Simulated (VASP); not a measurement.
# MgO (P6_3mc) in VASP: vibrations by perturbation theory with PBEsol

Aim: the vibrations by perturbation theory of MgO with PBEsol.

Program: VASP 6.6.1. These are calculated values, not measurements. Logs are shortened: lines on timing, memory, paths and dates and some standing lists are left out, and cuts for length are marked.

## (1) The cell of the first run

Symmetry: P6_3mc, No. 186, hexagonal system. The conventional cell has a = 3.303 Å, b = 3.303 Å, c = 5.019 Å, α = 90.00°, β = 90.00°, γ = 120.00°. Within 2.6 Å of Mg (site symmetry 3m) lie 4 O at 1.98 to 1.99 Å. O (site symmetry 3m) has 4 Mg at 1.98 to 1.99 Å within 2.6 Å.

## (2) Vibrations by perturbation theory, PBEsol

INCAR reads:

```
PREC = Accurate ; ENCUT = 600
EDIFF = 1E-8 ; ISMEAR = 0
SIGMA = 0.05 ; LREAL = F
LASPH = T ; NELM = 120
ALGO = Normal ; ISIF = 2
LWAVE = F ; LCHARG = F
GGA = PS ; NBANDS = 26
IBRION = 8 ; NSW = 1
GGA_COMPAT = F
```

KPOINTS reads:

```
regular mesh
0
Gamma
  9 9 4
```

POSCAR reads:

```
MgO
1.0
    3.3034678071      0.0000000000      0.0000000000
   -1.6517339036      2.8608870415      0.0000000000
    0.0000000000      0.0000000000     10.0387760228
Mg O
4 4
Direct
    0.3333333333      0.6666666667      0.0018291710
    0.3333333333      0.6666666667      0.5018291710
    0.6666666667      0.3333333333      0.2518291710
    0.6666666667      0.3333333333      0.7518291710
    0.3333333333      0.6666666667      0.2004708290
    0.3333333333      0.6666666667      0.7004708290
    0.6666666667      0.3333333333      0.4504708290
    0.6666666667      0.3333333333      0.9504708290
```

Potentials or basis: VASP PAW PBE potentials, release 64 (Mg, O).

Launch:

```console
$ cat potpaw_PBE.64/Mg/POTCAR potpaw_PBE.64/O/POTCAR > POTCAR
$ mpirun -np 1 vasp_std > vasp.out
```

OUTCAR:

```text
PREC = Accurate
   ENCUT = 600
   EDIFF = 1E-8
   ISMEAR = 0
   LREAL = F
   LASPH = T
   NELM = 120
   ISIF = 2
   GGA = PS
   IBRION = 8
   NSW = 1

 ion  position               nearest neighbor table
   1  0.333  0.667  0.002-   8 1.98   8 1.98   8 1.98   5 1.99   3 3.15   4 3.15   4 3.15   3 3.15
                             4 3.15   3 3.15
   2  0.333  0.667  0.502-   7 1.98   7 1.98   7 1.98   6 1.99   3 3.15   4 3.15   4 3.15   3 3.15
                             4 3.15   3 3.15
   3  0.667  0.333  0.252-   5 1.98   5 1.98   5 1.98   7 1.99   2 3.15   1 3.15   1 3.15   2 3.15
                             2 3.15   1 3.15
   4  0.667  0.333  0.752-   6 1.98   6 1.98   6 1.98   8 1.99   2 3.15   1 3.15   1 3.15   2 3.15
                             2 3.15   1 3.15
   5  0.333  0.667  0.200-   3 1.98   3 1.98   3 1.98   1 1.99
   6  0.333  0.667  0.700-   4 1.98   4 1.98   4 1.98   2 1.99
   7  0.667  0.333  0.450-   2 1.98   2 1.98   2 1.98   3 1.99
   8  0.667  0.333  0.950-   1 1.98   1 1.98   1 1.98   4 1.99
[... 7 lines left out ...]
 A1 = (   3.3034678071,   0.0000000000,   0.0000000000)
 A2 = (  -1.6517339036,   2.8608870415,   0.0000000000)
 A3 = (   0.0000000000,   0.0000000000,  10.0387760228)

Analysis of symmetry for initial positions (statically):
=====================================================================
 Subroutine PRICEL returns following result:

  LATTYP: Found a hexagonal cell.
 ALAT       =     3.3034678071
 C/A-ratio  =     1.5194299762

  Lattice vectors:

 A1 = (   3.3034678071,   0.0000000000,   0.0000000000)
 A2 = (  -1.6517339036,   2.8608870415,   0.0000000000)
 A3 = (   0.0000000000,   0.0000000000,   5.0193880114)

   2 primitive cells build up your supercell.

 Routine SETGRP: Setting up the symmetry group for a
 hexagonal supercell.

 Subroutine GETGRP returns: Found 12 space group operations
[... 948 lines left out ...]
 -----------------------------------------------------------------------------
     4.19904 -0.00000 -0.00000
    -0.00000  4.19904  0.00000
    -0.00000 -0.00000-10.99663

 INTERNAL STRAIN TENSOR FOR ION    8 for displacements in x,y,z  (eV/Angst):
          X           Y           Z          XY          YZ          ZX
  --------------------------------------------------------------------------------
  x    -0.00000     0.00000    -0.00000     8.44860    -0.00000     3.79947
  y     8.44860    -8.44860    -0.00000     0.00000     3.72180    -0.00000
  z     4.19904     4.19904   -10.99663    -0.00000     0.00000     0.00000

 SECOND DERIVATIVES (NOT SYMMETRIZED)
 ------------------------------------
               1X          1Y          1Z          2X          2Y          2Z          3X          3Y          3Z          4X          4Y          4Z          5X          5Y          5Z          6X          6Y          6Z          7X          7Y          7Z          8X          8Y          8Z
  1X   -10.323573    0.000000    0.000000    0.015829   -0.000000    0.000000    0.287261   -0.000000    0.000000    0.287323   -0.000000   -0.000000    0.623884   -0.000000    0.000000    0.154260   -0.000000   -0.000000    0.017131   -0.000000    0.000000    8.937884   -0.000000   -0.000000
  1Y     0.000000  -10.323573   -0.000000   -0.000000    0.015829    0.000000   -0.000000    0.287261    0.000000   -0.000000    0.287323   -0.000000   -0.000000    0.623884    0.000000   -0.000000    0.154260    0.000000   -0.000000    0.017131   -0.000000   -0.000000    8.937884    0.000000
  1Z     0.000000   -0.000000  -13.969117    0.000000    0.000000    2.247113    0.000000   -0.000000    2.517203   -0.000000   -0.000000    2.517350   -0.000000    0.000000    5.510283    0.000000   -0.000000   -2.346398   -0.000000    0.000000   -2.292223    0.000000    0.000000    5.815789
  2X     0.015829   -0.000000    0.000000  -10.323573    0.000000    0.000000    0.287323   -0.000000   -0.000000    0.287261   -0.000000    0.000000    0.154260   -0.000000   -0.000000    0.623884   -0.000000    0.000000    8.937884   -0.000000   -0.000000    0.017131   -0.000000    0.000000
  2Y    -0.000000    0.015829    0.000000    0.000000  -10.323573   -0.000000   -0.000000    0.287323   -0.000000   -0.000000    0.287261    0.000000   -0.000000    0.154260    0.000000   -0.000000    0.623884    0.000000   -0.000000    8.937884    0.000000   -0.000000    0.017131   -0.000000
  2Z     0.000000    0.000000    2.247113    0.000000   -0.000000  -13.969117   -0.000000   -0.000000    2.517350    0.000000   -0.000000    2.517203    0.000000   -0.000000   -2.346398   -0.000000    0.000000    5.510283    0.000000    0.000000    5.815789   -0.000000    0.000000   -2.292223
  3X     0.287323   -0.000000    0.000000    0.287261   -0.000000    0.000000  -10.323573    0.000000   -0.000000    0.015829   -0.000000   -0.000000    8.937884   -0.000000    0.000000    0.017131   -0.000000    0.000000    0.623884   -0.000000    0.000000    0.154260   -0.000000   -0.000000
  3Y    -0.000000    0.287323    0.000000   -0.000000    0.287261    0.000000    0.000000  -10.323573    0.000000   -0.000000    0.015829    0.000000   -0.000000    8.937884    0.000000   -0.000000    0.017131    0.000000   -0.000000    0.623884   -0.000000   -0.000000    0.154260    0.000000
  3Z     0.000000    0.000000    2.517350    0.000000    0.000000    2.517203    0.000000    0.000000  -13.969117    0.000000    0.000000    2.247113   -0.000000    0.000000    5.815789    0.000000   -0.000000   -2.292223    0.000000   -0.000000    5.510283    0.000000    0.000000   -2.346398
  4X     0.287261   -0.000000    0.000000    0.287323   -0.000000    0.000000    0.015829   -0.000000   -0.000000  -10.323573    0.000000   -0.000000    0.017131   -0.000000    0.000000    8.937884   -0.000000    0.000000    0.154260   -0.000000   -0.000000    0.623884   -0.000000    0.000000
  4Y    -0.000000    0.287261    0.000000   -0.000000    0.287323    0.000000   -0.000000    0.015829    0.000000    0.000000  -10.323573    0.000000   -0.000000    0.017131    0.000000   -0.000000    8.937884    0.000000   -0.000000    0.154260    0.000000   -0.000000    0.623884   -0.000000
  4Z     0.000000    0.000000    2.517203    0.000000    0.000000    2.517350    0.000000    0.000000    2.247113    0.000000    0.000000  -13.969117    0.000000   -0.000000   -2.292223   -0.000000    0.000000    5.815789    0.000000    0.000000   -2.346398    0.000000   -0.000000    5.510283
  5X     0.622135   -0.000000    0.000000    0.152468   -0.000000   -0.000000    8.937899   -0.000000   -0.000000    0.014626   -0.000000    0.000000  -10.344279    0.000000    0.000000   -0.002661    0.000000    0.000000    0.309682   -0.000000    0.000000    0.310130   -0.000000    0.000000
  5Y    -0.000000    0.622135   -0.000000   -0.000000    0.152468    0.000000   -0.000000    8.937899    0.000000   -0.000000    0.014626   -0.000000    0.000000  -10.344279    0.000000    0.000000   -0.002661    0.000000   -0.000000    0.309682   -0.000000   -0.000000    0.310130    0.000000
  5Z     0.000000   -0.000000    5.487440   -0.000000   -0.000000   -2.313164   -0.000000   -0.000000    5.786907    0.000000   -0.000000   -2.275321    0.000000    0.000000  -13.593362    0.000000   -0.000000    2.266830   -0.000000   -0.000000    2.310395    0.000000    0.000000    2.330273
  6X     0.152468   -0.000000   -0.000000    0.622135   -0.000000    0.000000    0.014626   -0.000000    0.000000    8.937899   -0.000000   -0.000000   -0.002661    0.000000    0.000000  -10.344279    0.000000    0.000000    0.310130   -0.000000    0.000000    0.309682   -0.000000    0.000000
  6Y    -0.000000    0.152468    0.000000   -0.000000    0.622135   -0.000000   -0.000000    0.014626   -0.000000   -0.000000    8.937899    0.000000    0.000000   -0.002661    0.000000    0.000000  -10.344279    0.000000   -0.000000    0.310130    0.000000   -0.000000    0.309682   -0.000000
  6Z    -0.000000   -0.000000   -2.313164    0.000000   -0.000000    5.487440    0.000000   -0.000000   -2.275321   -0.000000   -0.000000    5.786907    0.000000   -0.000000    2.266830    0.000000    0.000000  -13.593362    0.000000    0.000000    2.330273   -0.000000   -0.000000    2.310395
  7X     0.014626   -0.000000    0.000000    8.937899   -0.000000    0.000000    0.622135   -0.000000   -0.000000    0.152468   -0.000000    0.000000    0.310130   -0.000000    0.000000    0.309682   -0.000000    0.000000  -10.344279    0.000000    0.000000   -0.002661    0.000000    0.000000
  7Y    -0.000000    0.014626   -0.000000   -0.000000    8.937899   -0.000000   -0.000000    0.622135   -0.000000   -0.000000    0.152468   -0.000000   -0.000000    0.310130   -0.000000   -0.000000    0.309682    0.000000    0.000000  -10.344279    0.000000    0.000000   -0.002661    0.000000
  7Z     0.000000   -0.000000   -2.275321    0.000000    0.000000    5.786907    0.000000   -0.000000    5.487440    0.000000    0.000000   -2.313164   -0.000000    0.000000    2.330273    0.000000    0.000000    2.310395    0.000000   -0.000000  -13.593362    0.000000    0.000000    2.266830
  8X     8.937899   -0.000000    0.000000    0.014626   -0.000000    0.000000    0.152468   -0.000000    0.000000    0.622135   -0.000000   -0.000000    0.309682   -0.000000    0.000000    0.310130   -0.000000    0.000000   -0.002661    0.000000    0.000000  -10.344279    0.000000    0.000000
  8Y    -0.000000    8.937899   -0.000000   -0.000000    0.014626   -0.000000   -0.000000    0.152468   -0.000000   -0.000000    0.622135   -0.000000   -0.000000    0.309682    0.000000   -0.000000    0.310130   -0.000000    0.000000   -0.002661    0.000000    0.000000  -10.344279    0.000000
  8Z     0.000000    0.000000    5.786907    0.000000   -0.000000   -2.275321    0.000000    0.000000   -2.313164    0.000000   -0.000000    5.487440    0.000000    0.000000    2.310395   -0.000000    0.000000    2.330273    0.000000    0.000000    2.266830    0.000000   -0.000000  -13.593362

 Eigenvectors and eigenvalues of the dynamical matrix
 ----------------------------------------------------

   1 f  =   18.645517 THz   117.153241 2PiTHz  621.947513 cm-1    77.111629 meV
             X         Y         Z           dx          dy          dz
     -0.000000  1.907258  0.018363    -0.000000    0.000000   -0.296580
     -0.000000  1.907258  5.037751    -0.000000    0.000000    0.296580
      1.651734  0.953629  2.528057    -0.000000   -0.000000   -0.306201
      1.651734  0.953629  7.547445     0.000000    0.000000    0.306201
     -0.000000  1.907258  2.012482    -0.000000   -0.000000    0.564164
     -0.000000  1.907258  7.031870    -0.000000   -0.000000   -0.564164
      1.651734  0.953629  4.522176    -0.000000   -0.000000   -0.000088
      1.651734  0.953629  9.541564     0.000000   -0.000000    0.000088
[... 243 lines left out ...]
  24 f/i=    0.002381 THz     0.014961 2PiTHz    0.079425 cm-1     0.009847 meV
             X         Y         Z           dx          dy          dz
     -0.000000  1.907258  0.018363    -0.334444    0.197147   -0.000000
     -0.000000  1.907258  5.037751    -0.334444    0.197147   -0.000000
      1.651734  0.953629  2.528057    -0.334444    0.197147   -0.000000
      1.651734  0.953629  7.547445    -0.334444    0.197147   -0.000000
     -0.000000  1.907258  2.012482    -0.271437    0.160007   -0.000000
     -0.000000  1.907258  7.031870    -0.271437    0.160007   -0.000000
      1.651734  0.953629  4.522176    -0.271437    0.160007   -0.000000
      1.651734  0.953629  9.541564    -0.271437    0.160007   -0.000000

--------------------------------------------------------------------------------------------------------

 ELASTIC MODULI CONTR FROM IONIC RELAXATION (kBar)
 Direction    XX          YY          ZZ          XY          YZ          ZX
 --------------------------------------------------------------------------------
 XX        -646.4177    290.1557    466.1489      0.0000     -0.0000      0.0000
 YY         290.1557   -646.4177    466.1489      0.0000      0.0000     -0.0000
 ZZ         466.1489    466.1489  -1219.8595     -0.0000     -0.0000      0.0000
 XY           0.0000      0.0000     -0.0000   -468.2867     -0.0000     -0.0000
 YZ          -0.0000      0.0000     -0.0000      0.0000    -92.5368      0.0000
 ZX          -0.0000      0.0000      0.0000     -0.0000      0.0000    -97.7506
 --------------------------------------------------------------------------------
```

Wall time 27 min (1 thread of Oxide Virtual Turin-like, shared host); peak memory 0.98 GiB.

What came out:

| Quantity | Value |
| --- | --- |
| Highest phonon frequency at Γ, LO-TO splitting left out | 622 cm⁻¹ |

Phonon frequencies in cm⁻¹ (negative: imaginary):
```tsv
q point	frequencies
(0.000, 0.000, 0.000)	0 0 0 138 138 138 138 192 192 253 253 433 434 521 521 521 522 522 522 522 524 524 622 622
```
